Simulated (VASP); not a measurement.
# KCmO2 (R-3m) in VASP: further runs

KCmO2 is run at these levels: PBE+U; tasks: single point.

Program: VASP 6.6.1. These are calculated values, not measurements. Logs are shortened: lines on timing, memory, paths and dates and some standing lists are left out, and cuts for length are marked.

### 1 The cell of the first run

Symmetry: R-3m, No. 166, trigonal system. Conventional cell: a = 3.781 Å, b = 3.781 Å, c = 20.589 Å, α = 90.00°, β = 90.00°, γ = 120.00°. Within 4.1 Å of K (site symmetry -3m) lie 6 O at 3.00 Å and 6 K at 3.78 Å and 6 Cm at 4.07 Å. Within 3.4 Å of Cm (site symmetry -3m) lie 6 O at 2.58 Å. O (site symmetry 3m) has 3 Cm at 2.58 Å and 3 K at 3.00 Å and 3 O at 3.51 Å within 3.6 Å.

### 2 Single point, PBE+U, collinear spin

Input file INCAR:

```
SYSTEM = KCmO2
  PREC = Accurate
  ENCUT = 520
  EDIFF = 1E-6
  ISMEAR = 0
  SIGMA = 0.05
  LREAL = .False.
  LASPH = .True.
  NELM = 150
  ALGO = Normal
  ISIF = 2
  LWAVE = .False.
  LCHARG = .False.
  ISPIN = 2
  MAGMOM = 0 7 0 0
  LORBIT = 11
  LMAXMIX = 6
  LDAU = .True.
  LDAUTYPE = 2
  LDAUL = -1 3 -1
  LDAUU = 0 4 0
  LDAUJ = 0 0 0
  LDAUPRINT = 1
  GGA = PE
  NBANDS = 32
```

Input file KPOINTS:

```
Automatic mesh
0
Gamma
  6 6 6
  0 0 0
```

Input file POSCAR:

```
KCmO2
1.0
    1.8904417842      1.0914470730      6.8630250654
   -1.8904417842      1.0914470730      6.8630250654
    0.0000000000     -2.1828941462      6.8630250654
K Cm O
1 1 2
Direct
    0.5000000000      0.5000000000      0.5000000000
    0.0000000000      0.0000000000      0.0000000000
    0.2667000000      0.2667000000      0.2667000000
    0.7333000000      0.7333000000      0.7333000000
```

Potentials or basis: VASP PAW PBE potentials, release 64 (K_sv, Cm, O).

Launch:

```
> cat potpaw_PBE.64/K_sv/POTCAR potpaw_PBE.64/Cm/POTCAR potpaw_PBE.64/O/POTCAR > POTCAR
> mpirun -np 1 vasp_std > vasp.out
```

OUTCAR:

```text
SYSTEM = KCmO2
   PREC = Accurate
   ENCUT = 520
   EDIFF = 1E-6
   ISMEAR = 0
   LREAL = .False.
   LASPH = .True.
   NELM = 150
   ISIF = 2
   ISPIN = 2
   LORBIT = 11
   GGA = PE

 ion  position               nearest neighbor table
   1  0.500  0.500  0.500-
   2  0.000  0.000  0.000-   4 2.58   4 2.58   3 2.58   3 2.58   4 2.58   3 2.58
   3  0.267  0.267  0.267-   2 2.58   2 2.58   2 2.58
   4  0.733  0.733  0.733-   2 2.58   2 2.58   2 2.58

  LATTYP: Found a trigonal (rhomboedric) cell.
 ALAT       =     7.2018150421
 COS(alpha) =     0.8621925539

  Lattice vectors:

 A1 = (   1.8904417842,   1.0914470730,   6.8630250654)
 A2 = (  -1.8904417842,   1.0914470730,   6.8630250654)
 A3 = (   0.0000000000,  -2.1828941462,   6.8630250654)

Analysis of symmetry for initial positions (statically):
=====================================================================
 Subroutine PRICEL returns:
 Original cell was already a primitive cell.

 Routine SETGRP: Setting up the symmetry group for a
 trigonal (rhombohedral) supercell.

 Subroutine GETGRP returns: Found 12 space group operations
 (whereof 12 operations were pure point group operations)
 out of a pool of 12 trial point group operations.

The static configuration has the point symmetry D_3d.

Analysis of symmetry for dynamics (positions and initial velocities):
=====================================================================
 Subroutine PRICEL returns:
 Original cell was already a primitive cell.

 Routine SETGRP: Setting up the symmetry group for a
 trigonal (rhombohedral) supercell.

 Subroutine GETGRP returns: Found 12 space group operations
 (whereof 12 operations were pure point group operations)
 out of a pool of 12 trial point group operations.

The dynamic configuration has the point symmetry D_3d.

Analysis of structural, dynamic, and magnetic symmetry:
=====================================================================
 Subroutine PRICEL returns:
 Original cell was already a primitive cell.

 Routine SETGRP: Setting up the symmetry group for a
 trigonal (rhombohedral) supercell.

 Subroutine GETGRP returns: Found 12 space group operations
 (whereof 12 operations were pure point group operations)
 out of a pool of 12 trial point group operations.

The overall configuration has the point symmetry D_3d.

 Subroutine INISYM returns: Found 12 space group operations
 (whereof 12 operations are pure point group operations),
 and found     1 'primitive' translations

----------------------------------------------------------------------------------------

                                     Primitive cell

  volume of cell :      84.9636

  direct lattice vectors                    reciprocal lattice vectors
     1.890441784  1.091447073  6.863025065     0.264488441  0.152702473  0.048569447
    -1.890441784  1.091447073  6.863025065    -0.264488441  0.152702473  0.048569447
     0.000000000 -2.182894146  6.863025065     0.000000000 -0.305404945  0.048569447

  length of vectors
     7.201815042  7.201815042  7.201815042     0.309242901  0.309242901  0.309242901

  position of ions in fractional coordinates (direct lattice)
     0.500000000  0.500000000  0.500000000
     0.000000000  0.000000000  0.000000000
     0.266700000  0.266700000  0.266700000
     0.733300000  0.733300000  0.733300000

  ion indices of the primitive-cell ions
   primitive index   ion index
                 1           1
                 2           2
                 3           3
                 4           4

----------------------------------------------------------------------------------------
[... 82 lines left out ...]
   NUPDOWN=      -1.0000    fix difference up-down
   EMIN   =  10.00;   EMAX   =-10.00  energy-range for DOS
   EFERMI =   0.00;   METHOD = LEGACY
   ISMEAR =     0;   SIGMA  =   0.05  broadening in eV -4-tet -1-fermi 0-gaus
   EFERMI_NEDOS =   21; number of points for ismear=-14 and -15
   IALGO  =     38    algorithm
   IMIX   =      4    mixing-type and parameters
     AMIX     =   0.40;   BMIX     =  1.00
     AMIX_MAG =   1.60;   BMIX_MAG =  1.00
  volume/ion in A,a.u.               =      21.24       143.34
  Fermi-wavevector in a.u.,A,eV,Ry     =   1.262851  2.386442 21.698469  1.594792
  Thomas-Fermi vector in A             =   2.396238
   LORBIT       =     11    0 simple, 1 ext, 2 COOP (PROOUT), +10 PAW based schemes
 LDA+U is selected, type is set to LDAUTYPE =  2
   angular momentum for each species LDAUL =    -1    3   -1
   U (eV)           for each species LDAUU =   0.0  4.0  0.0
   J (eV)           for each species LDAUJ =   0.0  0.0  0.0
   GGA     = PE    functional components
   LHFCALC =     F    Hartree Fock is set to
   AEXX    =    0.0000 exact exchange contribution
   IVDW    =     0    specifies the selected vdW correction
   LEPSILON=     F    determine dielectric tensor
   LRPA    =     F    only Hartree local field effects (RPA)
 spin polarized calculation
 Gauss-broadening in eV      SIGMA  =   0.05
  energy-cutoff  :      520.00
  volume of cell :       84.96
 maximum number of plane-waves:      2305
 NGX is ok and might be reduce to    54
   NGX = 27   NGY = 27   NGZ = 27

atom =   2  type =  2  l = 3

 onsite density matrix

spin component  1

  0.9976  0.0000  0.0000 -0.0063  0.0000 -0.0000  0.0000
  0.0000  0.9986 -0.0000  0.0000  0.0010 -0.0000  0.0000
  0.0000 -0.0000  0.9946 -0.0000 -0.0000  0.0010  0.0000
 -0.0063  0.0000 -0.0000  0.9954  0.0000  0.0000  0.0000
  0.0000  0.0010 -0.0000  0.0000  0.9946 -0.0000  0.0000
 -0.0000 -0.0000  0.0010  0.0000 -0.0000  0.9986 -0.0000
  0.0000  0.0000  0.0000  0.0000  0.0000 -0.0000  0.9939

spin component  2

  0.0167  0.0000  0.0000 -0.0135 -0.0000 -0.0000  0.0000
  0.0000  0.0189  0.0000  0.0000  0.0039  0.0000  0.0000
  0.0000  0.0000  0.0079 -0.0000 -0.0000  0.0039  0.0000
 -0.0135  0.0000 -0.0000  0.0115  0.0000  0.0000 -0.0000
 -0.0000  0.0039 -0.0000  0.0000  0.0079 -0.0000  0.0000
 -0.0000  0.0000  0.0039  0.0000 -0.0000  0.0189  0.0000
  0.0000  0.0000  0.0000 -0.0000  0.0000  0.0000  0.0081

 occupancies and eigenvectors

  o =  0.0003  v =  0.0000  0.0000  0.0000  0.0000  0.0000  0.0000  0.0000 -0.6377 -0.0000  0.0000 -0.7703 -0.0000  0.0000 -0.0000      0.0000  0.0000  0.0000  0.0000  0.0000  0.0000  0.0000  0.0000  0.0000  0.0000  0.0000  0.0000  0.0000  0.0000
  o =  0.0067  v =  0.0000  0.0000  0.0000  0.0000  0.0000  0.0000  0.0000 -0.0000 -0.3008  0.0000  0.0000  0.9537 -0.0000 -0.0000      0.0000  0.0000  0.0000  0.0000  0.0000  0.0000  0.0000  0.0000  0.0000  0.0000  0.0000  0.0000  0.0000  0.0000
  o =  0.0067  v =  0.0000  0.0000  0.0000  0.0000  0.0000  0.0000  0.0000 -0.0000  0.0000  0.9537  0.0000 -0.0000 -0.3008 -0.0000      0.0000  0.0000  0.0000  0.0000  0.0000  0.0000  0.0000  0.0000  0.0000  0.0000  0.0000  0.0000  0.0000  0.0000
  o =  0.0081  v =  0.0000  0.0000  0.0000  0.0000  0.0000  0.0000  0.0000 -0.0000 -0.0000  0.0000  0.0000  0.0000 -0.0000  1.0000      0.0000  0.0000  0.0000  0.0000  0.0000  0.0000  0.0000  0.0000  0.0000  0.0000  0.0000  0.0000  0.0000  0.0000
  o =  0.0201  v =  0.0000  0.0000  0.0000  0.0000  0.0000  0.0000  0.0000 -0.0000  0.9537  0.0000  0.0000  0.3008  0.0000  0.0000      0.0000  0.0000  0.0000  0.0000  0.0000  0.0000  0.0000  0.0000  0.0000  0.0000  0.0000  0.0000  0.0000  0.0000
  o =  0.0201  v =  0.0000  0.0000  0.0000  0.0000  0.0000  0.0000  0.0000 -0.0000  0.0000 -0.3008  0.0000  0.0000 -0.9537 -0.0000      0.0000  0.0000  0.0000  0.0000  0.0000  0.0000  0.0000  0.0000  0.0000  0.0000  0.0000  0.0000  0.0000  0.0000
  o =  0.0279  v =  0.0000  0.0000  0.0000  0.0000  0.0000  0.0000  0.0000 -0.7703 -0.0000 -0.0000  0.6377 -0.0000  0.0000  0.0000      0.0000  0.0000  0.0000  0.0000  0.0000  0.0000  0.0000  0.0000  0.0000  0.0000  0.0000  0.0000  0.0000  0.0000
  o =  0.9901  v = -0.6439  0.0000  0.0000 -0.7651 -0.0000  0.0000 -0.0000  0.0000  0.0000  0.0000  0.0000  0.0000  0.0000  0.0000      0.0000  0.0000  0.0000  0.0000  0.0000  0.0000  0.0000  0.0000  0.0000  0.0000  0.0000  0.0000  0.0000  0.0000
  o =  0.9939  v =  0.0000  0.0000 -0.0000 -0.0000 -0.0000  0.0000  1.0000  0.0000  0.0000  0.0000  0.0000  0.0000  0.0000  0.0000      0.0000  0.0000  0.0000  0.0000  0.0000  0.0000  0.0000  0.0000  0.0000  0.0000  0.0000  0.0000  0.0000  0.0000
  o =  0.9944  v =  0.0000  0.2295 -0.0000  0.0000 -0.9733  0.0000 -0.0000  0.0000  0.0000  0.0000  0.0000  0.0000  0.0000  0.0000      0.0000  0.0000  0.0000  0.0000  0.0000  0.0000  0.0000  0.0000  0.0000  0.0000  0.0000  0.0000  0.0000  0.0000
  o =  0.9944  v =  0.0000 -0.0000 -0.9733 -0.0000  0.0000  0.2295  0.0000  0.0000  0.0000  0.0000  0.0000  0.0000  0.0000  0.0000      0.0000  0.0000  0.0000  0.0000  0.0000  0.0000  0.0000  0.0000  0.0000  0.0000  0.0000  0.0000  0.0000  0.0000
  o =  0.9989  v = -0.0000 -0.9733  0.0000  0.0000 -0.2295  0.0000 -0.0000  0.0000  0.0000  0.0000  0.0000  0.0000  0.0000  0.0000      0.0000  0.0000  0.0000  0.0000  0.0000  0.0000  0.0000  0.0000  0.0000  0.0000  0.0000  0.0000  0.0000  0.0000
  o =  0.9989  v =  0.0000  0.0000  0.2295 -0.0000  0.0000  0.9733  0.0000  0.0000  0.0000  0.0000  0.0000  0.0000  0.0000  0.0000      0.0000  0.0000  0.0000  0.0000  0.0000  0.0000  0.0000  0.0000  0.0000  0.0000  0.0000  0.0000  0.0000  0.0000
  o =  1.0030  v = -0.7651  0.0000 -0.0000  0.6439  0.0000  0.0000  0.0000  0.0000  0.0000  0.0000  0.0000  0.0000  0.0000  0.0000      0.0000  0.0000  0.0000  0.0000  0.0000  0.0000  0.0000  0.0000  0.0000  0.0000  0.0000  0.0000  0.0000  0.0000

 number of electron      38.9999997 magnetization       7.0000000

 Free energy of the ion-electron system (eV)
  ---------------------------------------------------
  ext. energy  EPLUGINS =         0.00000000
  ---------------------------------------------------
  free energy    TOTEN  =       -37.67423147 eV

  energy without entropy =      -37.67423147  energy(sigma->0) =      -37.67423147

 E-fermi :   2.9113     XC(G=0):  -9.1558

 val. band max:        2.6282333837   @ k =   0.0000   0.0000   0.0000
 cond. band min:       4.5741322418   @ k =   0.0000   0.0000   0.0000
 fundamental gap:      1.9458988582
 Fermi energy:         2.9113028332

 spin component 1

 k-point     1 :       0.0000    0.0000    0.0000
  band No.  band energies     occupation
      1     -47.8601      1.00000
      2     -26.5696      1.00000
      3     -17.8918      1.00000
      4     -17.3680      1.00000
      5     -17.3680      1.00000
      6     -12.9365      1.00000
[... 1625 lines left out ...]
     30      11.3412      0.00000
     31      11.9386      0.00000

 [... further k-points ...]

 [bands above 31 left out]

------------------------ aborting loop because EDIFF is reached ----------------------------------------

  FORCE on cell =-STRESS in cart. coord.  units (eV):
  Direction    XX          YY          ZZ          XY          YZ          ZX
  --------------------------------------------------------------------------------------
  -------------------------------------------------------------------------------------
  Total       -5.5719218     -5.5719218     -6.6716502      0.0000000      0.0000000      0.0000000
  in kB     -105.0709767   -105.0709767   -125.8088028      0.0000000      0.0000000      0.0000000
  external PRESSURE =    -111.9835854 kB  Pullay stress =       0.0000000 kB

 VOLUME and BASIS-vectors are now :
 -----------------------------------------------------------------------------
  energy-cutoff  :      520.00
  volume of cell :       84.96
      direct lattice vectors                 reciprocal lattice vectors
     1.890441784  1.091447073  6.863025065     0.264488441  0.152702473  0.048569447
    -1.890441784  1.091447073  6.863025065    -0.264488441  0.152702473  0.048569447
     0.000000000 -2.182894146  6.863025065     0.000000000 -0.305404945  0.048569447

 POSITION                                       TOTAL-FORCE (eV/Angst)
 -----------------------------------------------------------------------------------
      0.00000     -0.00000     10.29454         0.000000     -0.000000     -0.000000
      0.00000      0.00000      0.00000         0.000000      0.000000     -0.000000
      0.00000     -0.00000      5.49111         0.000000     -0.000000      1.371247
      0.00000     -0.00000     15.09797         0.000000      0.000000     -1.371247
 -----------------------------------------------------------------------------------
    total drift:                                0.000000      0.000000      0.000000

  FREE ENERGIE OF THE ION-ELECTRON SYSTEM (eV)
  ---------------------------------------------------
  free  energy   TOTEN  =       -37.6742314669 eV

  energy  without entropy=      -37.6742314669  energy(sigma->0) =      -37.67423147

 total charge

# of ion       s       p       d       f       tot
--------------------------------------------------
    1        1.958   5.579   0.027   0.000   7.564
    2        2.134   6.257   0.533   7.045  15.969
    3        1.556   3.343   0.000   0.000   4.899
    4        1.556   3.343   0.000   0.000   4.899
--------------------------------------------------
tot          7.203  18.523   0.560   7.045  33.331

 magnetization (x)

# of ion       s       p       d       f       tot
--------------------------------------------------
    1        0.000   0.000   0.001   0.000   0.001
    2        0.021  -0.118   0.084   6.870   6.857
    3       -0.001  -0.043   0.000   0.000  -0.044
    4       -0.001  -0.043   0.000   0.000  -0.044
--------------------------------------------------
tot          0.019  -0.205   0.085   6.870   6.770
```

Wall time 9.2 min (1 thread of Intel Xeon Platinum 8124M at 3.00GHz (Skylake/Cascade Lake), shared host); peak memory 0.64 GiB.

Results:

```
Free energy                                           : -37.6742 eV
Pressure                                              : -11.2 GPa
Largest force                                         : 1.371 eV/Å
Band gap on the k mesh                                : 1.95 eV
Net moment                                            : 7.00 μB per cell
Site moments                                          : K +0.00; Cm +6.86; O -0.04 μB
Valence electrons inside the program's atomic spheres : K 7.56; Cm 15.97; O 4.90
```

Forces in eV/Å, atoms in the order of the input:
```
K    0.000  0.000  0.000
Cm   0.000  0.000  0.000
O    0.000  0.000  1.371
O    0.000  0.000 -1.371
```

Stress tensor (GPa, compression positive):
```
-10.51   0.00   0.00
  0.00 -10.51   0.00
  0.00   0.00 -12.58
```

Levels at points of the mesh, in eV from the valence-band top:
Spin up:
```csv
k point,band 20,band 21,band 22,band 23,band 24,band 25,band 26,band 27
"(0.00, 0.00, 0.00)",-1.69,-0.17,0.00,0.00,1.95,4.68,4.68,4.68
"(0.50, 0.00, 0.00)",-1.40,-1.23,-0.57,-0.39,3.22,5.34,5.41,6.41
"(0.50, 0.50, 0.00)",-1.47,-1.11,-0.37,-0.33,2.87,5.10,5.86,6.76
"(0.50, 0.50, 0.50)",-1.65,-0.66,-0.06,-0.06,3.14,4.10,4.68,4.75
```
Spin down:
| k point | band 13 | band 14 | band 15 | band 16 | band 17 | band 18 | band 19 | band 20 |
| --- | --- | --- | --- | --- | --- | --- | --- | --- |
| (0.00, 0.00, 0.00) | -1.56 | -0.85 | -0.66 | -0.66 | 2.31 | 4.33 | 4.79 | 4.79 |
| (0.50, 0.00, 0.00) | -1.32 | -1.20 | -0.96 | -0.76 | 4.14 | 4.46 | 4.57 | 4.57 |
| (0.50, 0.50, 0.00) | -1.40 | -1.04 | -0.80 | -0.71 | 3.63 | 4.51 | 4.57 | 4.70 |
| (0.50, 0.50, 0.50) | -1.53 | -1.34 | -0.71 | -0.71 | 3.69 | 3.96 | 4.38 | 4.78 |

Eigenvalues of the final occupation matrices:
| site | spin | trace | eigenvalues |
| --- | --- | --- | --- |
| site 2 f | 1 | 6.97 | 0.99 0.99 0.99 0.99 1.00 1.00 1.00 |
| site 2 f | 2 | 0.09 | 0.00 0.01 0.01 0.01 0.02 0.02 0.03 |

Caveat: the magnetic or orbital state may not be the lowest; the cell stands under tension; spin-orbit coupling is left out, which moves the levels of the heavy elements; forces of over 1 eV/Å act on the atoms, so gaps and moduli don't describe the material at rest. A k mesh can miss the band edges.

(Continued in part 2 of 2.)
